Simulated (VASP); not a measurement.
Set up this calculation in VASP 6.6.1, as the native input.

* Task: single point
* Functional: r2SCAN
* Potentials or basis: VASP PAW PBE potentials, release 64 (Fe)
* Cutoff: 660 eV
* k mesh: 16 × 16 × 16
* Occupations: methfessel-paxton, width 0.03 eV
* Spin: no spin polarisation
* Dipole correction: no
* Further INCAR settings: ALGO = Normal; EDIFF = 1e-06; NBANDS = 10

Fe:

```xyz
1
Lattice="-1.3650 1.3650 1.3650 1.3650 -1.3650 1.3650 1.3650 1.3650 -1.3650" Properties=species:S:1:pos:R:3 pbc="T T T"
Fe    0.0000    0.0000    0.0000
```

These files were run (other wordings do the same):

POSCAR

```
Fe
1.0
   -1.3650158294      1.3650158294      1.3650158294
    1.3650158294     -1.3650158294      1.3650158294
    1.3650158294      1.3650158294     -1.3650158294
Fe
1
Direct
    0.0000000000      0.0000000000      0.0000000000
```

INCAR.step1

```
ALGO     = Normal         # electronic algorithm
EDIFF    = 1E-5           # SCF threshold, eV
ENCUT    = 660            # plane-wave cutoff, eV
GGA      = PE             # functional
GGA_COMPAT= F            
ISMEAR   = 1              # smearing method
LASPH    = T              # aspherical terms in the spheres
LCHARG   = F              # write CHGCAR
LREAL    = F              # projectors in reciprocal space
LWAVE    = T              # write WAVECAR
NBANDS   = 10             # bands
NELM     = 120            # most SCF steps
PREC     = Accurate       # precision mode
SIGMA    = 0.03           # smearing width, eV
```

INCAR.step2

```
ALGO     = Normal         # electronic algorithm
EDIFF    = 1E-6           # SCF threshold, eV
ENCUT    = 660            # plane-wave cutoff, eV
GGA_COMPAT= F            
ISIF     = 2              # what is computed and relaxed
ISMEAR   = 1              # smearing method
ISTART   = 1            
LASPH    = T              # aspherical terms in the spheres
LCHARG   = F              # write CHGCAR
LMIXTAU  = T            
LREAL    = F              # projectors in reciprocal space
LWAVE    = F              # write WAVECAR
METAGGA  = R2SCAN         # meta-GGA
NBANDS   = 10             # bands
NELM     = 120            # most SCF steps
PREC     = Accurate       # precision mode
SIGMA    = 0.03           # smearing width, eV
```

KPOINTS

```
k-points
0
Gamma
  16 16 16
```

Potentials or basis: VASP PAW PBE potentials, release 64 (Fe).

Run with:

```sh
$ cat potpaw_PBE.64/Fe/POTCAR > POTCAR
$ cp INCAR.step1 INCAR
$ mpirun -np 1 vasp_std > vasp.out
$ cp INCAR.step2 INCAR
$ mpirun -np 1 vasp_std > vasp.out
```

Results of the run:

```yaml
Pressure: -0.2 GPa
Band_gap_on_the_k_mesh: zero (bands 4 and 5 overlap by 2.12 eV)
```

Caveat: the PAW data sets were made with another functional, which shifts forces and pressure a little; the run has no spin polarisation.

Run time: 72 s on 1 thread of Intel Xeon 8481C (shared host), peak memory 0.14 GiB.
